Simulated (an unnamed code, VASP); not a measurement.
**Nb in VASP and in the unnamed code**

```
Nb
1.0
     3.05099   -0.02517    0.51702
    -1.54729    2.67999    0.00000
     1.90644    1.10068    2.71412
Nb
1
Direct
  0.00000 0.00000 0.00000
```

Change from the starting cell: band edges of the strained film's bulk.

Alike in both runs: task single point; functional r2SCAN; k mesh 12 × 12 × 15; occupations gaussian, width 0.1 eV; no spin polarisation.

|  | VASP | unnamed code |
| --- | --- | --- |
| version | VASP 6.6.1 | unnamed code |
| potentials or method | VASP PAW PBE potentials, release 64 (Nb_sv) | scalar-relativistic, plane waves, PAW |
| plane-wave cutoff (eV) | 550 | 500 |
| valence electrons in the cell | 13 | 13 |

The unnamed code gave:

```
gap on the k mesh at the Fermi level (eV)                     : none
pressure (GPa)                                                : -2.2
traceless stress, the component that is largest in VASP (GPa) : -8.76
```

Q: Estimate VASP's values.

A: gap on the k mesh at the Fermi level (eV): none; pressure (GPa): -2.3; traceless stress, the component that is largest in VASP (GPa): -8.77.

VASP's potentials were made for PBE, not for r2SCAN. A gap of «none» marks a metal or a gap that the smearing closes. The functional is the same, so the differences come from potentials, cutoffs and numerics.
